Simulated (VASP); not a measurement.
# C (P4_122) in VASP: a series of runs

C is run at these levels: PBE; tasks: single point, relaxation of cell and atoms.

All numbers are computed with VASP 6.6.1; they aren't measurements. Logs are shortened: lines on timing, memory, paths and dates and some standing lists are left out, and cuts for length are marked.

### Step 1. The cell of the first run

It takes space group P4_122 (No. 91, tetragonal). Conventional cell: a = 2.982 Å, b = 2.982 Å, c = 2.302 Å, α = 90.00°, β = 90.00°, γ = 90.00°. Within 2.0 Å of C (site symmetry 2) lie 4 C at 1.50 to 1.54 Å.

The cell was generated, and may not be a known phase.

### Step 2. Single point, PBE

Input file INCAR:

```
PREC = Accurate ; ENCUT = 600
EDIFF = 1E-6 ; ISMEAR = 0
SIGMA = 0.1 ; LREAL = F
LASPH = T ; NELM = 120
ALGO = Normal ; ISIF = 2
LWAVE = F ; LCHARG = F
GGA = PE ; NBANDS = 16
GGA_COMPAT = F
```

Input file KPOINTS:

```
regular mesh
0
Gamma
  6 6 8
```

Input file POSCAR:

```
C
1.0
    2.9819006800      0.0000000000      0.0000000000
    0.0000000000      2.9819006800      0.0000000000
    0.0000000000      0.0000000000      2.3021383400
C
4
Direct
    0.3384865200      0.0000000000      0.7500000000
    0.6615134800      0.0000000000      0.2500000000
    0.0000000000      0.3384865200      0.0000000000
    0.0000000000      0.6615134800      0.5000000000
```

Potentials or basis: VASP PAW PBE potentials, release 64 (C).

Started as:

```bash
cat potpaw_PBE.64/C/POTCAR > POTCAR
mpirun -np 1 vasp_std > vasp.out
```

OUTCAR:

```text
PREC = Accurate
   ENCUT = 600
   EDIFF = 1E-6
   ISMEAR = 0
   LREAL = F
   LASPH = T
   NELM = 120
   ISIF = 2
   GGA = PE

 ion  position               nearest neighbor table
   1  0.338  0.000  0.750-   2 1.50   2 1.50   4 1.54   3 1.54
   2  0.662  0.000  0.250-   1 1.50   1 1.50   4 1.54   3 1.54
   3  0.000  0.338  0.000-   4 1.50   4 1.50   1 1.54   2 1.54
   4  0.000  0.662  0.500-   3 1.50   3 1.50   1 1.54   2 1.54

  LATTYP: Found a simple tetragonal cell.
 ALAT       =     2.9819006800
 C/A-ratio  =     0.7720372296

  Lattice vectors:

 A1 = (   2.9819006800,   0.0000000000,   0.0000000000)
 A2 = (   0.0000000000,   2.9819006800,   0.0000000000)
 A3 = (   0.0000000000,   0.0000000000,   2.3021383400)

Analysis of symmetry for initial positions (statically):
=====================================================================
 Subroutine PRICEL returns:
 Original cell was already a primitive cell.

 Routine SETGRP: Setting up the symmetry group for a
 simple tetragonal supercell.

 Subroutine GETGRP returns: Found  8 space group operations
 (whereof  2 operations were pure point group operations)
 out of a pool of 16 trial point group operations.

The static configuration has the point symmetry C_2 .
 The point group associated with its full space group is D_4 .

Analysis of symmetry for dynamics (positions and initial velocities):
=====================================================================
 Subroutine PRICEL returns:
 Original cell was already a primitive cell.

 Routine SETGRP: Setting up the symmetry group for a
 simple tetragonal supercell.

 Subroutine GETGRP returns: Found  8 space group operations
 (whereof  2 operations were pure point group operations)
 out of a pool of 16 trial point group operations.

The dynamic configuration has the point symmetry C_2 .
 The point group associated with its full space group is D_4 .

 Subroutine INISYM returns: Found  8 space group operations
 (whereof  2 operations are pure point group operations),
 and found     1 'primitive' translations

----------------------------------------------------------------------------------------

                                     Primitive cell

  volume of cell :      20.4700

  direct lattice vectors                    reciprocal lattice vectors
     2.981900680  0.000000000  0.000000000     0.335356575  0.000000000  0.000000000
     0.000000000  2.981900680  0.000000000     0.000000000  0.335356575  0.000000000
     0.000000000  0.000000000  2.302138340     0.000000000  0.000000000  0.434378761

  length of vectors
     2.981900680  2.981900680  2.302138340     0.335356575  0.335356575  0.434378761

  position of ions in fractional coordinates (direct lattice)
     0.338486520  0.000000000  0.750000000
     0.661513480  0.000000000  0.250000000
     0.000000000  0.338486520  0.000000000
     0.000000000  0.661513480  0.500000000

  ion indices of the primitive-cell ions
   primitive index   ion index
                 1           1
                 2           2
                 3           3
                 4           4

----------------------------------------------------------------------------------------

 KPOINTS: regular mesh

Automatic generation of k-mesh.
 Grid dimensions read from file:
 generate k-points for:    6    6    8

 Generating k-lattice:

  Cartesian coordinates                     Fractional coordinates (reciprocal lattice)
     0.055892763  0.000000000  0.000000000     0.166666667  0.000000000  0.000000000
     0.000000000  0.055892763  0.000000000     0.000000000  0.166666667  0.000000000
     0.000000000  0.000000000  0.054297345     0.000000000  0.000000000  0.125000000

  Length of vectors
     0.055892763  0.055892763  0.054297345

  Shift w.r.t. Gamma in fractional coordinates (k-lattice)
     0.000000000  0.000000000  0.000000000

 Subroutine IBZKPT returns following result:
 ===========================================

 Found     50 irreducible k-points:

 Following reciprocal coordinates:
            Coordinates               Weight
  0.000000  0.000000  0.000000      1.000000
  0.166667  0.000000  0.000000      4.000000
  0.333333  0.000000  0.000000      4.000000
  0.500000  0.000000  0.000000      2.000000
  0.166667  0.166667  0.000000      4.000000
  0.333333  0.166667  0.000000      8.000000
[... 16 lines left out ...]
  0.333333  0.000000  0.250000      8.000000
  0.500000  0.000000  0.250000      4.000000
 [... further k-points ...]
   k-points           NKPTS =     50   k-points in BZ     NKDIM =     50   number of bands    NBANDS=     16
   number of dos      NEDOS =    301   number of ions     NIONS =      4
   total plane-waves  NPLWV =  10368
   dimension x,y,z NGX =    24 NGY =   24 NGZ =   18
   dimension x,y,z NGXF=    48 NGYF=   48 NGZF=   36
   ions per type =               4
   NGX,Y,Z   is equivalent  to a cutoff of  13.38, 13.38, 13.00 a.u.
[... 38 lines left out ...]
   AEXX    =    0.0000 exact exchange contribution
   IVDW    =     0    specifies the selected vdW correction
   LEPSILON=     F    determine dielectric tensor
   LRPA    =     F    only Hartree local field effects (RPA)
 non-spin polarized calculation
 Gauss-broadening in eV      SIGMA  =   0.10
  energy-cutoff  :      600.00
  volume of cell :       20.47
 maximum number of plane-waves:       696
 NGX is ok and might be reduce to    24

 number of electron      16.0000000 magnetization

 Free energy of the ion-electron system (eV)
  ---------------------------------------------------
  ext. energy  EPLUGINS =         0.00000000
  ---------------------------------------------------
  free energy    TOTEN  =       -31.05058326 eV

  energy without entropy =      -31.05058323  energy(sigma->0) =      -31.05058324

 E-fermi :  12.0254     XC(G=0): -13.8500

 val. band max:       11.7069725208   @ k =   0.5000   0.5000   0.1250
 cond. band min:      12.3438254302   @ k =   0.0000   0.0000   0.5000
 fundamental gap:      0.6368529093
 Fermi energy:        12.0253965720

 k-point     1 :       0.0000    0.0000    0.0000
  band No.  band energies     occupation
      1     -11.9546      2.00000
      2      -0.9522      2.00000
      3       0.9327      2.00000
      4       0.9327      2.00000
      5       3.2291      2.00000
      6       8.3611      2.00000
[... 8 lines left out ...]
     15      24.0270      0.00000
     16      28.6108      0.00000

 k-point     2 :       0.1667    0.0000    0.0000
  band No.  band energies     occupation
      1     -11.6071      2.00000
      2      -3.0369      2.00000
      3       1.2953      2.00000
      4       1.3063      2.00000
      5       4.8169      2.00000
      6       8.5883      2.00000
[... 8 lines left out ...]
     15      24.5517      0.00000
     16      28.3357      0.00000

 k-point     3 :       0.3333    0.0000    0.0000
  band No.  band energies     occupation
      1     -10.6142      2.00000
      2      -5.8303      2.00000
      3       1.6825      2.00000
      4       2.3647      2.00000
      5       6.2895      2.00000
      6       6.5237      2.00000
[... 8 lines left out ...]
     15      26.1524      0.00000
     16      27.7636      0.00000

 k-point     4 :       0.5000    0.0000    0.0000
  band No.  band energies     occupation
      1      -9.6168      2.00000
      2      -7.4722      2.00000
      3       1.8730      2.00000
      4       3.7796      2.00000
      5       4.5427      2.00000
      6       6.6259      2.00000
[... 8 lines left out ...]
     15      26.6043      0.00000
     16      26.9980      0.00000
[... 324 lines left out ...]
 k-point    22 :       0.1667    0.0000    0.2500
  band No.  band energies     occupation
      1     -10.2147      2.00000
      2      -1.8613      2.00000
      3       0.1926      2.00000
      4       2.3239      2.00000
      5       3.1749      2.00000
      6       5.8768      2.00000
[... 8 lines left out ...]
     15      26.6584      0.00000
     16      28.0237      0.00000

 k-point    23 :       0.3333    0.0000    0.2500
  band No.  band energies     occupation
      1      -9.2328      2.00000
      2      -4.5208      2.00000
      3       1.0661      2.00000
      4       2.6672      2.00000
      5       3.8003      2.00000
      6       5.1844      2.00000
[... 8 lines left out ...]
     15      26.7730      0.00000
     16      29.3423      0.00000

 k-point    24 :       0.5000    0.0000    0.2500
  band No.  band energies     occupation
      1      -8.2506      2.00000
      2      -6.1224      2.00000
      3       1.9437      2.00000
      4       2.7560      2.00000
      5       3.7452      2.00000
      6       4.7649      2.00000
[... 8 lines left out ...]
     15      26.5846      0.00000
     16      28.3937      0.00000

 [... further k-points ...]

------------------------ aborting loop because EDIFF is reached ----------------------------------------

  FORCE on cell =-STRESS in cart. coord.  units (eV):
  Direction    XX          YY          ZZ          XY          YZ          ZX
  --------------------------------------------------------------------------------------
  -------------------------------------------------------------------------------------
  Total        7.0282338      7.0282338     14.6069525      0.0000000      0.0000000      0.0000000
  in kB      550.0966713    550.0966713   1143.2795490      0.0000000      0.0000000      0.0000000
  external PRESSURE =     747.8242972 kB  Pullay stress =       0.0000000 kB

 VOLUME and BASIS-vectors are now :
 -----------------------------------------------------------------------------
  energy-cutoff  :      600.00
  volume of cell :       20.47
      direct lattice vectors                 reciprocal lattice vectors
     2.981900680  0.000000000  0.000000000     0.335356575  0.000000000  0.000000000
     0.000000000  2.981900680  0.000000000     0.000000000  0.335356575  0.000000000
     0.000000000  0.000000000  2.302138340     0.000000000  0.000000000  0.434378761

 POSITION                                       TOTAL-FORCE (eV/Angst)
 -----------------------------------------------------------------------------------
      1.00933      0.00000      1.72660         2.668802      0.000000      0.000000
      1.97257      0.00000      0.57553        -2.668802      0.000000      0.000000
      0.00000      1.00933      0.00000         0.000000      2.668802     -0.000000
      0.00000      1.97257      1.15107         0.000000     -2.668802     -0.000000
 -----------------------------------------------------------------------------------
    total drift:                               -0.000000      0.000000      0.000000

  FREE ENERGIE OF THE ION-ELECTRON SYSTEM (eV)
  ---------------------------------------------------
  free  energy   TOTEN  =       -31.0505832565 eV

  energy  without entropy=      -31.0505832256  energy(sigma->0) =      -31.05058324
```

It took 4.8 s on 1 thread of Intel Xeon 6975P-C (Granite Rapids), shared host; peak memory 0.13 GiB.

Results:

```yaml
Free_energy: -31.0506 eV
Pressure: 74.8 GPa
Largest_force: 2.669 eV/Å
Band_gap_on_the_k_mesh: 0.64 eV (least direct gap 4.41 eV)
```

Forces on the atoms (eV/Å):
```
C    2.669  0.000  0.000
C   -2.669  0.000  0.000
C    0.000  2.669  0.000
C    0.000 -2.669  0.000
```

Stress tensor (GPa, compression positive):
```
 55.01   0.00   0.00
  0.00  55.01   0.00
  0.00   0.00 114.33
```

Levels at points of the mesh, in eV from the valence-band top:
```
           k point  band 4  band 5  band 6  band 7  band 8  band 9  band 10  band 11  band 12  band 13
(0.00, 0.00, 0.00)  -10.77   -8.48   -3.35   -3.35   -1.12    5.56     5.56     8.17     9.65    11.50
(0.50, 0.00, 0.00)   -7.93   -7.16   -5.08   -2.46   -2.20    5.26     5.76    10.14    10.21    11.70
(0.50, 0.50, 0.00)  -12.52   -2.23   -1.99   -1.24   -1.24    7.20     7.20     7.48    10.98    11.46
(0.00, 0.00, 0.50)   -9.03   -6.28   -6.28   -4.78   -4.78    0.64     0.64     8.41     8.41    11.36
(0.50, 0.00, 0.50)  -13.85   -6.61   -6.61   -2.92   -2.92    3.42     3.42     5.20     5.20    12.28
(0.50, 0.50, 0.50)  -13.02  -12.50  -12.50   -5.59   -5.59    8.64     8.64     8.84     8.84    14.98
```

Caveat: the stress differs along the axes, from 55 to 114 GPa; forces of over 1 eV/Å act on the atoms, so gaps and moduli don't describe the material at rest. A k mesh can miss the band edges.

### Step 3. Single point, PBE

This run uses another cell than the first one, of 5.91 Å³/atom.

Input file INCAR:

```
SYSTEM = C
PREC     = Accurate       ! precision mode
ENCUT    = 600            ! plane-wave cutoff, eV
EDIFF    = 1E-6           ! SCF threshold, eV
ISMEAR   = 0              ! smearing method
SIGMA    = 0.1            ! smearing width, eV
LREAL    = .False.        ! projectors in reciprocal space
LASPH    = .True.         ! aspherical terms in the spheres
NELM     = 120            ! most SCF steps
ALGO     = Normal         ! electronic algorithm
ISIF     = 2              ! what is computed and relaxed
LWAVE    = .False.        ! write WAVECAR
LCHARG   = .False.        ! write CHGCAR
GGA      = PE             ! functional
NBANDS   = 16             ! bands
GGA_COMPAT= .False.
```

Input file KPOINTS:

```
Automatic mesh
0
Gamma
  6 6 8
  0 0 0
```

Input file POSCAR:

```
C
1.0
    3.1056135277      0.0000000000      0.0000000000
    0.0000000000      3.1056135277      0.0000000000
    0.0000000000      0.0000000000      2.4517723149
C
4
Direct
    0.3541722153      0.0000000000      0.7500000000
    0.6458277847      0.0000000000      0.2500000000
    0.0000000000      0.3541722153      0.0000000000
    0.0000000000      0.6458277847      0.5000000000
```

Potentials or basis: VASP PAW PBE potentials, release 64 (C).

Started as:

```bash
cat potpaw_PBE.64/C/POTCAR > POTCAR
mpirun -np 1 vasp_std > vasp.out
```

It took 7.8 s on 1 thread of Intel Xeon 6975P-C (Granite Rapids), shared host; peak memory 0.14 GiB.

Results (log left out):

```yaml
Free_energy: -31.9963 eV
Pressure: 0.2 GPa
Largest_force: 0.021 eV/Å
Band_gap_on_the_k_mesh: 1.07 eV (least direct gap 3.89 eV)
```

Forces in eV/Å, atoms in the order of the input:
```
C   -0.021  0.000  0.000
C    0.021  0.000  0.000
C    0.000 -0.021  0.000
C    0.000  0.021  0.000
```

Stress tensor (GPa, compression positive):
```
0.04 0.00 0.00
0.00 0.04 0.00
0.00 0.00 0.38
```

Levels at points of the mesh, in eV from the valence-band top:
| k point | band 6 | band 7 | band 8 | band 9 | band 10 | band 11 |
| --- | --- | --- | --- | --- | --- | --- |
| (0.00, 0.00, 0.00) | -4.51 | -4.51 | -0.54 | 3.46 | 3.46 | 7.16 |
| (0.50, 0.00, 0.00) | -5.47 | -3.73 | -3.59 | 4.48 | 4.70 | 7.41 |
| (0.50, 0.50, 0.00) | -3.61 | -1.02 | -1.02 | 5.04 | 6.35 | 6.35 |
| (0.00, 0.00, 0.50) | -6.07 | -5.06 | -5.06 | 1.07 | 1.07 | 6.28 |
| (0.50, 0.00, 0.50) | -6.38 | -3.13 | -3.13 | 2.34 | 2.34 | 3.55 |
| (0.50, 0.50, 0.50) | -11.49 | -5.77 | -5.77 | 6.90 | 6.90 | 7.04 |

A k mesh can miss the band edges.

### Step 4. Relaxation of cell and atoms, PBE

Input file INCAR:

```
SYSTEM = C
PREC = Accurate ; ENCUT = 600
EDIFF = 1E-7 ; ISMEAR = 0
SIGMA = 0.1 ; LREAL = .FALSE.
LASPH = .TRUE. ; NELM = 120
ALGO = Normal ; ISIF = 3
LWAVE = .FALSE. ; LCHARG = .FALSE.
GGA = PE ; IBRION = 2
NSW = 90 ; EDIFFG = -0.04
GGA_COMPAT = .FALSE. ; NELMIN = 4
```

Input file KPOINTS:

```
Automatic mesh
0
G
  6 6 8
  0 0 0
```

Input file POSCAR:

```
C
1.0
    2.9819006800      0.0000000000      0.0000000000
    0.0000000000      2.9819006800      0.0000000000
    0.0000000000      0.0000000000      2.3021383400
C
4
Direct
    0.3384865200      0.0000000000      0.7500000000
    0.6615134800      0.0000000000      0.2500000000
    0.0000000000      0.3384865200      0.0000000000
    0.0000000000      0.6615134800      0.5000000000
```

Started as:

```bash
cat potpaw_PBE.64/C/POTCAR > POTCAR
mpirun -np 1 vasp_std > vasp.out
```

Run time: 20 s. Hardware: 1 thread of Intel Xeon 6975P-C (Granite Rapids), shared host; peak memory 0.13 GiB.

The run converged. Its results:

| Quantity | Value |
| --- | --- |
| Free energy | -31.9867 eV |
| Relaxed volume | 5.91 Å³/atom |
| Relaxed cell | a = 3.106 Å, b = 3.106 Å, c = 2.453 Å, α = 90.00°, β = 90.00°, γ = 90.00° |
| Space group after relaxing (to 0.1 Å) | P4_122 (No. 91) |
| Energy gained by relaxing | 234.0 meV/atom |
| Ionic steps | 9 |
| Pressure after relaxing | 0.2 GPa |
| Largest force after relaxing | 0.024 eV/Å |
| Band gap on the k mesh | 1.06 eV (least direct gap 3.94 eV) |

Forces in eV/Å, atoms in the order of the input:
```
C    0.024  0.000  0.000
C   -0.024  0.000  0.000
C    0.000  0.024  0.000
C    0.000 -0.024  0.000
```

Stress tensor (GPa, compression positive):
```
0.16 0.00 0.00
0.00 0.16 0.00
0.00 0.00 0.26
```

The path:
```csv
step,energy change (eV),largest force (eV/Å),pressure (GPa),volume (Å³)
1,0.0000,2.6688,74.78,20.47
2,0.6020,2.1556,-45.09,28.33
3,-0.9096,0.6434,3.13,23.47
4,-0.9137,0.5362,5.98,23.30
5,-0.9140,0.4977,6.99,23.24
6,-0.9135,0.5470,-7.46,24.12
7,-0.9352,0.0411,-0.51,23.67
8,-0.9358,0.0126,0.66,23.65
9,-0.9361,0.0239,0.19,23.66
```

Final structure:
```
C
1.0
     3.10576    0.00000    0.00000
     0.00000    3.10576    0.00000
     0.00000    0.00000    2.45276
C
4
Direct
  0.35385 0.00000 0.75000
  0.64615 0.00000 0.25000
  0.00000 0.35385 0.00000
  0.00000 0.64615 0.50000
```

Levels at points of the mesh, in eV from the valence-band top:
```
           k point  band 5  band 6  band 7  band 8  band 9  band 10  band 11  band 12
(0.00, 0.00, 0.00)   -6.88   -4.49   -4.49   -0.55    3.50     3.50     8.89     8.89
(0.50, 0.00, 0.00)   -6.75   -5.45   -3.70   -3.56    4.50     4.69     7.40     9.10
(0.50, 0.50, 0.00)   -3.79   -3.58   -1.02   -1.02    5.09     6.34     6.34     8.22
(0.00, 0.00, 0.50)   -6.06   -6.06   -5.05   -5.05    1.06     1.06     6.30     6.30
(0.50, 0.00, 0.50)   -6.37   -6.37   -3.11   -3.11    2.35     2.35     3.57     3.57
(0.50, 0.50, 0.50)  -11.49  -11.49   -5.75   -5.75    6.92     6.92     7.06     7.06
```

Caveat: the volume moved by over 15 % at a fixed basis, so the end points are rough.

### Step 5. Summary

```tsv
task	cell	gap on the mesh (eV)	pressure (GPa)	largest force (eV/Å)
single point	a = 2.982, b = 2.982, c = 2.302 Å, 4 atoms, atomic positions A	0.64	74.8	2.67
single point	a = 3.106, b = 3.106, c = 2.452 Å, 4 atoms, atomic positions B	1.07	0.2	0.02
relaxation of cell and atoms	relaxed from a = 2.982, b = 2.982, c = 2.302 Å, 4 atoms, atomic positions A	1.06	0.2	0.02
```

Alike in all rows: level PBE; potentials or basis VASP PAW PBE potentials, release 64 (C); no spin polarisation; k mesh 6 × 6 × 8; cutoff (eV) 600; smearing gaussian 0.1 eV.

Caveats: the stress differs along the axes, from 55 to 114 GPa (at least some runs); forces of over 1 eV/Å act on the atoms, so gaps and moduli don't describe the material at rest (at least some runs); the volume moved by over 15 % at a fixed basis, so the end points are rough (at least some runs).

Absolute energies hang on the potentials; compare differences alone.
